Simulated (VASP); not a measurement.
Runs of VASP 6.6.1 on NiO. The structure is that of space group Fm-3m (No. 225), or close to it. The cells are those of the table. 

```csv
cell,gap on the mesh (eV),pressure (GPa),moment (μB)
"a = 2.938 Å, angles 60.0°, 2 atoms",none,7.7,1.66
"a = 2.996 Å, angles 60.0°, 2 atoms",none,(b),1.81
"a = 3.016 Å, angles 60.0°, 2 atoms",none,-5.7,1.85
"a = 2.948 Å, angles 60.0°, 2 atoms",none,5.7,(c)
"a = 2.918 Å, angles 60.0°, 2 atoms",none,(a),1.59
```

Alike in all rows: task electric field gradients; level PBE; potentials or basis VASP PAW PBE potentials, release 64 (Ni, O); spin collinear, ferromagnetic start; k mesh 17 × 17 × 17; cutoff (eV) 520; smearing fermi-dirac 0.03 eV.

Task: Fill in the values left out.

Result: (a) 11.9; (b) -2.8; (c) 1.68.

Caveats: a cell with one magnetic atom can't hold antiferromagnetic order, which such compounds often take; semilocal functionals often make such compounds metallic where correlation or magnetic order opens a gap, which also shifts bond lengths; the cell stands under pressure (at least some runs); the cell stands under tension (at least some runs).

A gap of «none» marks levels without a gap at the run's occupations.

Run times: 5 timed runs behind this (inputs of 2 atoms) took 54 s to 2.1 min of wall time each (median 2 min), on one MPI rank of Intel Xeon 6975P-C (Granite Rapids) or Intel Xeon Platinum 8259CL (Skylake/Cascade Lake). Launch command: `mpirun -np 1 vasp_std > vasp.out`. The hosts were shared with other jobs.
